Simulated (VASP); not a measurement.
# P (Pm-3m) in VASP: single point with PBEsol

Aim: the single point of P with PBEsol.

Everything below comes from runs of VASP 6.6.1. Logs are shortened: lines on timing, memory, paths and dates and some standing lists are left out, and cuts for length are marked.

## (1) The cell of the first run

Symmetry: Pm-3m, No. 221, cubic system. The conventional cell has a = 2.416 Å, b = 2.416 Å, c = 2.416 Å, α = 90.00°, β = 90.00°, γ = 90.00°. Within 3.2 Å of P (site symmetry m-3m) lie 6 P at 2.42 Å.

This isn't the form of P at room conditions, which is orthorhombic.

## (2) Single point, PBEsol

File INCAR:

```
PREC = Accurate
ENCUT = 500
EDIFF = 1E-6
ISMEAR = -1
SIGMA = 0.1
LREAL = F
LASPH = T
NELM = 120
ALGO = Normal
ISIF = 2
LWAVE = F
LCHARG = F
GGA = PS
NBANDS = 8
GGA_COMPAT = F
```

File KPOINTS:

```
regular mesh
0
Gamma
  12 12 12
```

File POSCAR:

```
P
1.0
    2.4164520610      0.0000000000      0.0000000000
    0.0000000000      2.4164520610      0.0000000000
    0.0000000000      0.0000000000      2.4164520610
P
1
Direct
    0.0000000000      0.0000000000      0.0000000000
```

Potentials or basis: VASP PAW PBE potentials, release 64 (P).

The run is started by

```console
cat potpaw_PBE.64/P/POTCAR > POTCAR
mpirun -np 1 vasp_std > vasp.out
```

OUTCAR:

```text
PREC = Accurate
   ENCUT = 500
   EDIFF = 1E-6
   ISMEAR = -1
   LREAL = F
   LASPH = T
   NELM = 120
   ISIF = 2
   GGA = PS

 ion  position               nearest neighbor table
   1  0.000  0.000  0.000-

  LATTYP: Found a simple cubic cell.
 ALAT       =     2.4164520610

  Lattice vectors:

 A1 = (   2.4164520610,   0.0000000000,   0.0000000000)
 A2 = (   0.0000000000,   2.4164520610,   0.0000000000)
 A3 = (   0.0000000000,   0.0000000000,   2.4164520610)

Analysis of symmetry for initial positions (statically):
=====================================================================
 Subroutine PRICEL returns:
 Original cell was already a primitive cell.

 Routine SETGRP: Setting up the symmetry group for a
 simple cubic supercell.

 Subroutine GETGRP returns: Found 48 space group operations
 (whereof 48 operations were pure point group operations)
 out of a pool of 48 trial point group operations.

The static configuration has the point symmetry O_h .

Analysis of symmetry for dynamics (positions and initial velocities):
=====================================================================
 Subroutine PRICEL returns:
 Original cell was already a primitive cell.

 Routine SETGRP: Setting up the symmetry group for a
 simple cubic supercell.

 Subroutine GETGRP returns: Found 48 space group operations
 (whereof 48 operations were pure point group operations)
 out of a pool of 48 trial point group operations.

The dynamic configuration has the point symmetry O_h .

 Subroutine INISYM returns: Found 48 space group operations
 (whereof 48 operations are pure point group operations),
 and found     1 'primitive' translations

----------------------------------------------------------------------------------------

                                     Primitive cell

  volume of cell :      14.1102

  direct lattice vectors                    reciprocal lattice vectors
     2.416452061  0.000000000  0.000000000     0.413829853  0.000000000  0.000000000
     0.000000000  2.416452061  0.000000000     0.000000000  0.413829853  0.000000000
     0.000000000  0.000000000  2.416452061     0.000000000  0.000000000  0.413829853

  length of vectors
     2.416452061  2.416452061  2.416452061     0.413829853  0.413829853  0.413829853

  position of ions in fractional coordinates (direct lattice)
     0.000000000  0.000000000  0.000000000

  ion indices of the primitive-cell ions
   primitive index   ion index
                 1           1

----------------------------------------------------------------------------------------

 KPOINTS: regular mesh

Automatic generation of k-mesh.
 Grid dimensions read from file:
 generate k-points for:   12   12   12

 Generating k-lattice:

  Cartesian coordinates                     Fractional coordinates (reciprocal lattice)
     0.034485821  0.000000000  0.000000000     0.083333333  0.000000000  0.000000000
     0.000000000  0.034485821  0.000000000     0.000000000  0.083333333  0.000000000
     0.000000000  0.000000000  0.034485821     0.000000000  0.000000000  0.083333333

  Length of vectors
     0.034485821  0.034485821  0.034485821

  Shift w.r.t. Gamma in fractional coordinates (k-lattice)
     0.000000000  0.000000000  0.000000000

 Subroutine IBZKPT returns following result:
 ===========================================

 Found     84 irreducible k-points:

 Following reciprocal coordinates:
            Coordinates               Weight
  0.000000  0.000000  0.000000      1.000000
  0.083333  0.000000  0.000000      6.000000
  0.166667  0.000000  0.000000      6.000000
  0.250000  0.000000  0.000000      6.000000
  0.333333  0.000000  0.000000      6.000000
  0.416667  0.000000  0.000000      6.000000
[... 16 lines left out ...]
  0.333333  0.333333  0.000000     12.000000
  0.416667  0.333333  0.000000     24.000000
 [... further k-points ...]
   k-points           NKPTS =     84   k-points in BZ     NKDIM =     84   number of bands    NBANDS=      8
   number of dos      NEDOS =    301   number of ions     NIONS =      1
   total plane-waves  NPLWV =   5832
   dimension x,y,z NGX =    18 NGY =   18 NGZ =   18
   dimension x,y,z NGXF=    36 NGYF=   36 NGZF=   36
   ions per type =               1
   NGX,Y,Z   is equivalent  to a cutoff of  12.38, 12.38, 12.38 a.u.
   NGXF,Y,Z  is equivalent  to a cutoff of  24.77, 24.77, 24.77 a.u.
 SYSTEM =  unknown system
   PREC   = accura    normal or accurate (medium, high low for compatibility)
   ISTART =      0    job   : 0-new  1-cont  2-samecut
   ICHARG =      2    charge: 1-file 2-atom 10-const
   ISPIN  =      1    spin polarized calculation?
   LNONCOLLINEAR =      F non collinear calculations
   LSORBIT =      F    spin-orbit coupling
   LASPH  =      T    aspherical Exc in radial PAW
   ENCUT  =  500.0 eV  36.75 Ry    6.06 a.u.   4.41  4.41  4.41*2*pi/ulx,y,z
   NELM   =    120;   NELMIN=  2; NELMDL= -5     # of ELM steps
   EDIFF  = 0.1E-05   stopping-criterion for ELM
   LREAL  =      F    real-space projection
   EDIFFG = 0.1E-04   stopping-criterion for IOM
   NSW    =      0    number of steps for IOM
   IBRION =     -1    ionic relax: 0-MD 1-quasi-New 2-CG
   NFREE  =      0    steps in history (QN), initial steepest desc. (CG)
   ISIF   =      2    stress and relaxation
   ISYM   =      2    0-nonsym 1-usesym 2-fastsym
   POTIM  = 0.5000    time-step for ionic-motion
   TEBEG  =    0.0;   TEEND  =   0.0 temperature during run
   PSTRESS=    0.0 pullay stress
   NELECT =       5.0000    total number of electrons
   NUPDOWN=      -1.0000    fix difference up-down
   EMIN   =  10.00;   EMAX   =-10.00  energy-range for DOS
   EFERMI =   0.00;   METHOD = LEGACY
   ISMEAR =    -1;   SIGMA  =   0.10  broadening in eV -4-tet -1-fermi 0-gaus
   EFERMI_NEDOS =   21; number of points for ismear=-14 and -15
   IALGO  =     38    algorithm
   IMIX   =      4    mixing-type and parameters
     AMIX     =   0.40;   BMIX     =  1.00
     AMIX_MAG =   1.60;   BMIX_MAG =  1.00
  volume/ion in A,a.u.               =      14.11        95.22
  Fermi-wavevector in a.u.,A,eV,Ry     =   1.158475  2.189200 18.259892  1.342064
  Thomas-Fermi vector in A             =   2.295077
   LORBIT       =      0    0 simple, 1 ext, 2 COOP (PROOUT), +10 PAW based schemes
   GGA     = PS    functional components
   LHFCALC =     F    Hartree Fock is set to
   AEXX    =    0.0000 exact exchange contribution
   IVDW    =     0    specifies the selected vdW correction
   LEPSILON=     F    determine dielectric tensor
   LRPA    =     F    only Hartree local field effects (RPA)
 non-spin polarized calculation
  energy-cutoff  :      500.00
  volume of cell :       14.11
 maximum number of plane-waves:       370
 NGX is ok and might be reduce to    18

 number of electron       4.9999997 magnetization

 Free energy of the ion-electron system (eV)
  ---------------------------------------------------
  ext. energy  EPLUGINS =         0.00000000
  ---------------------------------------------------
  free energy    TOTEN  =        -5.76334129 eV

  energy without entropy =       -5.75134578  energy(sigma->0) =       -5.75734354

 E-fermi :  10.1262     XC(G=0): -11.5165

 val. band max:       10.1108482236   @ k =   0.4167   0.2500   0.0000
 cond. band min:      10.2085562635   @ k =   0.1667   0.1667   0.1667
 fundamental gap:      0.0977080399
 Fermi energy:        10.1262481984

 k-point     1 :       0.0000    0.0000    0.0000
  band No.  band energies     occupation
      1      -6.7951      2.00000
      2      15.2214      0.00000
      3      15.2214      0.00000
      4      15.2214      0.00000
      5      16.8366      0.00000
      6      16.8366      0.00000
      7      24.4932      0.00000
      8      34.9667      0.00000

 k-point     2 :       0.0833    0.0000    0.0000
  band No.  band energies     occupation
      1      -6.6323      2.00000
      2      12.7553      0.00000
      3      15.3504      0.00000
      4      15.3504      0.00000
      5      16.9668      0.00000
      6      19.0860      0.00000
      7      25.0650      0.00000
      8      33.7788      0.00000

 k-point     3 :       0.1667    0.0000    0.0000
  band No.  band energies     occupation
      1      -6.1471      2.00000
      2       9.7129      1.96846
      3      15.7304      0.00000
      4      15.7304      0.00000
      5      17.3455      0.00000
      6      21.3032      0.00000
      7      26.8781      0.00000
      8      31.4154      0.00000

 k-point     4 :       0.2500    0.0000    0.0000
  band No.  band energies     occupation
      1      -5.3513      2.00000
      2       6.8466      2.00000
      3      16.3354      0.00000
      4      16.3354      0.00000
      5      17.9302      0.00000
      6      22.8939      0.00000
      7      28.9590      0.00000
      8      28.9590      0.00000

 k-point     5 :       0.3333    0.0000    0.0000
  band No.  band energies     occupation
      1      -4.2778      2.00000
      2       4.2665      2.00000
      3      17.0973      0.00000
      4      17.0973      0.00000
      5      18.6253      0.00000
      6      24.3189      0.00000
      7      26.7899      0.00000
      8      26.7899      0.00000

 k-point     6 :       0.4167    0.0000    0.0000
  band No.  band energies     occupation
      1      -3.0460      2.00000
      2       2.1220      2.00000
      3      17.8403      0.00000
      4      17.8403      0.00000
      5      19.2425      0.00000
      6      25.1802      0.00000
      7      25.1802      0.00000
      8      25.7870      0.00000

 k-point     7 :       0.5000    0.0000    0.0000
  band No.  band energies     occupation
      1      -2.2840      2.00000
      2       1.0545      2.00000
      3      18.1856      0.00000
      4      18.1856      0.00000
      5      19.5024      0.00000
      6      24.5431      0.00000
      7      24.5431      0.00000
      8      26.8494      0.00000

 k-point     8 :       0.0833    0.0833    0.0000
  band No.  band energies     occupation
      1      -6.4696      2.00000
      2      12.4825      0.00000
      3      13.4082      0.00000
      4      15.4791      0.00000
      5      18.2571      0.00000
      6      20.1541      0.00000
      7      25.5044      0.00000
      8      32.5045      0.00000

 k-point     9 :       0.1667    0.0833    0.0000
  band No.  band energies     occupation
      1      -5.9846      2.00000
      2       9.8144      1.91528
      3      13.4601      0.00000
      4      15.8584      0.00000
      5      18.8832      0.00000
      6      22.2860      0.00000
      7      26.8999      0.00000
      8      30.2352      0.00000

 k-point    10 :       0.2500    0.0833    0.0000
  band No.  band energies     occupation
      1      -5.1891      2.00000
      2       6.9807      2.00000
      3      14.0720      0.00000
      4      16.4621      0.00000
      5      19.5303      0.00000
      6      23.7691      0.00000
      7      27.0781      0.00000
      8      29.0767      0.00000
[... 78 lines left out ...]
 k-point    18 :       0.5000    0.1667    0.0000
  band No.  band energies     occupation
      1      -1.6330      2.00000
      2       1.6404      2.00000
      3      13.2432      0.00000
      4      18.6617      0.00000
      5      18.9194      0.00000
      6      23.1600      0.00000
      7      25.0487      0.00000
      8      28.8107      0.00000

 k-point    19 :       0.2500    0.2500    0.0000
  band No.  band energies     occupation
      1      -3.9124      2.00000
      2       7.4635      2.00000
      3       8.9319      1.99999
      4      17.4277      0.00000
      5      20.3360      0.00000
      6      22.7257      0.00000
      7      29.5929      0.00000
      8      29.9175      0.00000

 k-point    20 :       0.3333    0.2500    0.0000
  band No.  band energies     occupation
      1      -2.8407      2.00000
      2       5.4853      2.00000
      3       9.2510      1.99968
      4      18.1716      0.00000
      5      18.4350      0.00000
      6      23.2688      0.00000
      7      27.8190      0.00000
      8      30.5463      0.00000

 k-point    21 :       0.4167    0.2500    0.0000
  band No.  band energies     occupation
      1      -1.6046      2.00000
      2       3.4098      2.00000
      3      10.1108      1.07685
      4      16.6992      0.00000
      5      18.8931      0.00000
      6      24.1455      0.00000
      7      26.2485      0.00000
      8      30.1678      0.00000

 k-point    22 :       0.5000    0.2500    0.0000
  band No.  band energies     occupation
      1      -0.8285      2.00000
      2       2.3437      2.00000
      3      10.5589      0.02609
      4      15.9548      0.00000
      5      19.2261      0.00000
      6      24.5938      0.00000
      7      25.6292      0.00000
      8      29.6576      0.00000

 k-point    23 :       0.3333    0.3333    0.0000
  band No.  band energies     occupation
      1      -1.7681      2.00000
      2       5.8779      2.00000
      3       7.2429      2.00000
      4      16.0564      0.00000
      5      18.9021      0.00000
      6      24.3166      0.00000
      7      28.4238      0.00000
      8      28.5115      0.00000

 k-point    24 :       0.4167    0.3333    0.0000
  band No.  band energies     occupation
      1      -0.5227      2.00000
      2       4.2991      2.00000
      3       7.6379      2.00000
      4      14.1974      0.00000
      5      19.6085      0.00000
      6      25.3605      0.00000
      7      26.9254      0.00000
      8      29.0377      0.00000

 [... further k-points ...]

------------------------ aborting loop because EDIFF is reached ----------------------------------------

  FORCE on cell =-STRESS in cart. coord.  units (eV):
  Direction    XX          YY          ZZ          XY          YZ          ZX
  --------------------------------------------------------------------------------------
  -------------------------------------------------------------------------------------
  Total        0.0061799      0.0061799      0.0061799      0.0000000      0.0000000      0.0000000
  in kB        0.7017080      0.7017080      0.7017080      0.0000000      0.0000000      0.0000000
  external PRESSURE =       0.7017080 kB  Pullay stress =       0.0000000 kB

 VOLUME and BASIS-vectors are now :
 -----------------------------------------------------------------------------
  energy-cutoff  :      500.00
  volume of cell :       14.11
      direct lattice vectors                 reciprocal lattice vectors
     2.416452061  0.000000000  0.000000000     0.413829853  0.000000000  0.000000000
     0.000000000  2.416452061  0.000000000     0.000000000  0.413829853  0.000000000
     0.000000000  0.000000000  2.416452061     0.000000000  0.000000000  0.413829853

 POSITION                                       TOTAL-FORCE (eV/Angst)
 -----------------------------------------------------------------------------------
      0.00000      0.00000      0.00000         0.000000      0.000000      0.000000
 -----------------------------------------------------------------------------------
    total drift:                               -0.000000      0.000000      0.000000

  FREE ENERGIE OF THE ION-ELECTRON SYSTEM (eV)
  ---------------------------------------------------
  free  energy   TOTEN  =        -5.7633412924 eV

  energy  without entropy=       -5.7513457784  energy(sigma->0) =       -5.75734354
```

Wall time 5.3 s (1 thread of Intel Xeon 8481C, shared host); peak memory 0.12 GiB.

Results:

```yaml
Free_energy: -5.7633 eV
Pressure: 0.1 GPa
Band_gap_on_the_k_mesh: zero (an odd number of electrons rules out a gap without spin polarisation)
```

Caveat: the PAW data sets were made with another functional, which shifts forces and pressure a little; an odd number of electrons without spin polarisation forces a metal; a magnetic or distorted state may lie lower.

The gap in the log of VASP goes by the Fermi energy; the results here count the filled bands.